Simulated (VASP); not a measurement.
# PbS (Fm-3m) in VASP: G0W0 quasiparticle levels with PBE

Aim: the G0W0 quasiparticle levels of PbS with PBE.

All numbers are computed with VASP 6.6.1; they aren't measurements. Logs are shortened: lines on timing, memory, paths and dates and some standing lists are left out, and cuts for length are marked.

### Step 1. The cell of the first run

It takes space group Fm-3m (No. 225, cubic). The conventional cell has a = 5.974 Å, b = 5.974 Å, c = 5.974 Å, α = 90.00°, β = 90.00°, γ = 90.00°. Pb (site symmetry m-3m) has 6 S at 2.99 Å within 3.9 Å. Within 3.9 Å of S (site symmetry m-3m) lie 6 Pb at 2.99 Å.

### Step 2. G0W0 quasiparticle levels, PBE

Input file POSCAR:

```
PbS
1.0
    0.0000000000      2.9872326911      2.9872326911
    2.9872326911      0.0000000000      2.9872326911
    2.9872326911      2.9872326911      0.0000000000
Pb S
1 1
Direct
    0.0000000000      0.0000000000      0.0000000000
    0.5000000000      0.5000000000      0.5000000000
```

Input file INCAR.step1:

```
  ALGO = Normal
  EDIFF = 1E-8
  ENCUT = 500
  GGA = PE
  ISMEAR = 0
  LASPH = T
  LCHARG = F
  LREAL = F
  LWAVE = T
  NELM = 100
  PREC = Accurate
  SIGMA = 0.01
```

Input file INCAR.step2:

```
  ALGO = Exact
  EDIFF = 1E-8
  ENCUT = 500
  GGA = PE
  ISMEAR = 0
  ISTART = 1
  LASPH = T
  LCHARG = F
  LOPTICS = T
  LREAL = F
  LWAVE = T
  NBANDS = 81
  NELM = 1
  PREC = Accurate
  SIGMA = 0.01
```

Input file INCAR.step3:

```
  ALGO = EVGW0
  EDIFF = 1E-8
  ENCUT = 500
  ENCUTGW = 150.0
  GGA = PE
  ISMEAR = 0
  ISTART = 1
  LASPH = T
  LCHARG = F
  LREAL = F
  LWAVE = F
  NBANDS = 81
  NBANDSGW = 19
  NELMGW = 1
  NOMEGA = 96
  OMEGAMAX = 20
  PREC = Accurate
  PRECFOCK = Fast
  SIGMA = 0.01
```

Input file KPOINTS:

```
k-points
0
Gamma
  4 4 4
```

Potentials or basis: VASP PAW PBE potentials, release 64 (Pb_d_GW, S_GW).

Launch:

```console
cat potpaw_PBE.64/Pb_d_GW/POTCAR potpaw_PBE.64/S_GW/POTCAR > POTCAR
cp INCAR.step1 INCAR
mpirun -np 1 vasp_std > vasp.out
cp INCAR.step2 INCAR
mpirun -np 1 vasp_std > vasp.out
cp INCAR.step3 INCAR
mpirun -np 1 vasp_std > vasp.out
```

OUTCAR:

```text
EDIFF = 1E-8
   ENCUT = 500
   ENCUTGW = 150.0
   GGA = PE
   ISMEAR = 0
   ISTART = 1
   LASPH = T
   LREAL = F
   NELMGW = 1
   PREC = Accurate
   PRECFOCK = Fast

 ion  position               nearest neighbor table
   1  0.000  0.000  0.000-
   2  0.500  0.500  0.500-

  LATTYP: Found a face centered cubic cell.
 ALAT       =     5.9744653822

  Lattice vectors:

 A1 = (   0.0000000000,   2.9872326911,   2.9872326911)
 A2 = (   2.9872326911,   0.0000000000,   2.9872326911)
 A3 = (   2.9872326911,   2.9872326911,   0.0000000000)

Analysis of symmetry for initial positions (statically):
=====================================================================
 Subroutine PRICEL returns:
 Original cell was already a primitive cell.

 Routine SETGRP: Setting up the symmetry group for a
 face centered cubic supercell.

 Subroutine GETGRP returns: Found 48 space group operations
 (whereof 48 operations were pure point group operations)
 out of a pool of 48 trial point group operations.

The static configuration has the point symmetry O_h .

Analysis of symmetry for dynamics (positions and initial velocities):
=====================================================================
 Subroutine PRICEL returns:
 Original cell was already a primitive cell.

 Routine SETGRP: Setting up the symmetry group for a
 face centered cubic supercell.

 Subroutine GETGRP returns: Found 48 space group operations
 (whereof 48 operations were pure point group operations)
 out of a pool of 48 trial point group operations.

The dynamic configuration has the point symmetry O_h .

 Subroutine INISYM returns: Found 48 space group operations
 (whereof 48 operations are pure point group operations),
 and found     1 'primitive' translations

----------------------------------------------------------------------------------------

                                     Primitive cell

  volume of cell :      53.3135

  direct lattice vectors                    reciprocal lattice vectors
     0.000000000  2.987232691  2.987232691    -0.167378993  0.167378993  0.167378993
     2.987232691  0.000000000  2.987232691     0.167378993 -0.167378993  0.167378993
     2.987232691  2.987232691  0.000000000     0.167378993  0.167378993 -0.167378993

[... 39 lines left out ...]
            Coordinates               Weight
  0.000000  0.000000  0.000000      1.000000
  0.250000  0.000000  0.000000      8.000000
  0.500000  0.000000  0.000000      4.000000
  0.250000  0.250000  0.000000      6.000000
  0.500000  0.250000  0.000000     24.000000
 -0.250000  0.250000  0.000000     12.000000
  0.500000  0.500000  0.000000      3.000000
 -0.250000  0.500000  0.250000      6.000000
   k-points           NKPTS =      8   k-points in BZ     NKDIM =     64   number of bands    NBANDS=     81
   number of dos      NEDOS =    301   number of ions     NIONS =      2
   total plane-waves  NPLWV =  32768
   dimension x,y,z NGX =    32 NGY =   32 NGZ =   32
   dimension x,y,z NGXF=    64 NGYF=   64 NGZF=   64
   ions per type =               1   1
   NGX,Y,Z   is equivalent  to a cutoff of  12.59, 12.59, 12.59 a.u.
   NGXF,Y,Z  is equivalent  to a cutoff of  25.19, 25.19, 25.19 a.u.
 SYSTEM =  unknown system
   PREC   = accura    normal or accurate (medium, high low for compatibility)
   ISTART =      1    job   : 0-new  1-cont  2-samecut
   ICHARG =      0    charge: 1-file 2-atom 10-const
   ISPIN  =      1    spin polarized calculation?
   LNONCOLLINEAR =      F non collinear calculations
   LSORBIT =      F    spin-orbit coupling
   LASPH  =      T    aspherical Exc in radial PAW
   ENCUT  =  500.0 eV  36.75 Ry    6.06 a.u.   7.70  7.70  7.70*2*pi/ulx,y,z
   NELM   =     60;   NELMIN=  2; NELMDL=  0     # of ELM steps
   EDIFF  = 0.1E-07   stopping-criterion for ELM
   LREAL  =      F    real-space projection
   EDIFFG = 0.1E-06   stopping-criterion for IOM
   NSW    =      0    number of steps for IOM
   IBRION =     -1    ionic relax: 0-MD 1-quasi-New 2-CG
   NFREE  =      0    steps in history (QN), initial steepest desc. (CG)
   ISIF   =      0    stress and relaxation
   ISYM   =      3    0-nonsym 1-usesym 2-fastsym
   POTIM  = 0.5000    time-step for ionic-motion
   TEBEG  =    0.0;   TEEND  =   0.0 temperature during run
   PSTRESS=    0.0 pullay stress
   NELECT =      22.0000    total number of electrons
   NUPDOWN=      -1.0000    fix difference up-down
   EMIN   =  10.00;   EMAX   =-10.00  energy-range for DOS
   EFERMI =   0.00;   METHOD = LEGACY
   ISMEAR =     0;   SIGMA  =   0.01  broadening in eV -4-tet -1-fermi 0-gaus
   EFERMI_NEDOS =   21; number of points for ismear=-14 and -15
   IALGO  =     38    algorithm
   IMIX   =      4    mixing-type and parameters
     AMIX     =   0.40;   BMIX     =  1.00
     AMIX_MAG =   1.60;   BMIX_MAG =  1.00
  volume/ion in A,a.u.               =      26.66       179.89
  Fermi-wavevector in a.u.,A,eV,Ry     =   1.218812  2.303220 20.211487  1.485502
  Thomas-Fermi vector in A             =   2.354085
   LORBIT       =      0    0 simple, 1 ext, 2 COOP (PROOUT), +10 PAW based schemes
   GGA     = PE    functional components
   LHFCALC =     T    Hartree Fock is set to
   PRECFOCK=fast      Normal, Fast or Accurate (Low or Medium for compatibility)
   ENCUT4O =  -1.0   cutoff for four orbital integrals eV
   NKREDX  =     1    reduce k-point grid by
   NKREDY  =     1    reduce k-point grid by
   NKREDZ  =     1    reduce k-point grid by
   AEXX    =    1.0000 exact exchange contribution
   HFSCREEN=    0.0000 screening length (either q_TF or 0.3 A-1)
   HFSCREENC=   0.0000 screening length for correlation (either q_TF or 0.3 A-1)
   ENCUTFOCK=  -1.0 apply spherical cutoff to Coloumb kernel
   IVDW    =     0    specifies the selected vdW correction
   LEPSILON=     F    determine dielectric tensor
   LRPA    =     F    only Hartree local field effects (RPA)
   LRPAFORCE           =     F    calculate RPA forces
   ENCUTGW             = 150.0    cutoff for response function in eV
   ENCUTGWSOFT         = 120.0    soft cutoff for Coulomb kernel in GW response function in eV
   ENCUTLF             =  -1.0    cutoff for local field effects
   NELMGW              =     1    number of iterations in solving QP/BSE equation
   NELMHF              =     1    number of iterations in the inner HF iteration
   NKREDLFX            =     1    NKREDLFY  =   1   NKREDLFZ  =   1
 non-spin polarized calculation
 Gauss-broadening in eV      SIGMA  =   0.01
  energy-cutoff  :      500.00
  volume of cell :       53.31
 maximum number of plane-waves:      1363
 NGX is ok and might be reduce to    32
  NGX = 18; NGY = 18; NGZ = 18
   NGX = 15   NGY = 15   NGZ = 15
 maximum number of plane-waves:       229
 NGX is ok and might be reduce to    18

 QP shifts <psi_nk| G(iteration)W_0 |psi_nk>: iteration 1
 for sc-GW calculations column KS-energies equals QP-energies in previous step
 and V_xc(KS)=  KS-energies - (<T + V_ion + V_H > + <T+V_H+V_ion>^1  + <V_x>^1)

 k-point   1 :       0.0000    0.0000    0.0000
  band No.  KS-energies  QP-energies   sigma(KS)   V_xc(KS)     V^pw_x(r,r')   Z            occupation Imag(sigma)

      1    -135.8808    -158.4475     -28.1454       5.4447     -36.1677       0.6718       2.0000       0.1418
      2     -13.2055     -19.8644     -19.6731      -9.8437     -25.2272       0.6774       2.0000       0.3512
      3     -13.2055     -19.8644     -19.6731      -9.8437     -25.2272       0.6774       2.0000       0.3512
      4     -13.2055     -19.8644     -19.6731      -9.8437     -25.2272       0.6774       2.0000       0.3512
      5     -13.1885     -19.8958     -19.7314      -9.8819     -25.3337       0.6810       2.0000       0.4043
      6     -13.1885     -19.8958     -19.7314      -9.8819     -25.3337       0.6810       2.0000       0.4043
[... 159 lines left out ...]
      5     -13.1869     -19.9025     -19.7303      -9.8882     -25.3499       0.6823       2.0000       0.4284
      6     -13.1490     -19.9147     -19.7451      -9.8585     -25.2997       0.6843       2.0000       0.3531
[... 11 lines left out ...]
     18      15.6501      16.0179     -10.0804     -10.5785      -4.1733       0.7383       0.0000      -0.5324
     19      16.2137      16.4575     -10.7600     -11.0630      -4.9789       0.8044       0.0000      -0.7222
```

OUTCAR.step2:

```text
EDIFF = 1E-8
   ENCUT = 500
   GGA = PE
   ISMEAR = 0
[... 745 lines left out ...]
  --------------------------------------------------------------------------------------------------------------
     0.00000    38.72895    38.72895    38.72895     0.00000     0.00000    -0.00000
     2.47357    -3.70130    -3.70130    -3.70130     0.00000     0.00000    -0.00000
     4.94714    -2.44689    -2.44689    -2.44689    -0.00000    -0.00000     0.00000
     7.42071    -0.71702    -0.71702    -0.71702    -0.00000    -0.00000     0.00000
     9.89428    -0.92377    -0.92377    -0.92377    -0.00000    -0.00000     0.00000
    12.36785    -0.66849    -0.66849    -0.66849    -0.00000    -0.00000     0.00000
[... 92 lines left out ...]
   242.40994     0.98900     0.98900     0.98900    -0.00000    -0.00000     0.00000
   244.88351     0.98923     0.98923     0.98923    -0.00000    -0.00000     0.00000
```

It took 2.5 min on 1 thread of Intel Xeon 6975P-C (Granite Rapids), shared host; peak memory 0.55 GiB.

Results:

```
Quasiparticle gap                                   : 0.68 eV
Least direct quasiparticle gap                      : 0.68 eV
Band gap of the starting levels on the mesh         : 0.44 eV
Least direct gap of the starting levels on the mesh : 0.44 eV
```

Caveat: the k points lie up to 0.46 Å⁻¹ apart; bands, screening cutoff and mesh are small and nothing is extrapolated, so the quasiparticle values aren't converged; spin-orbit coupling is left out, which moves the levels of the heavy elements.
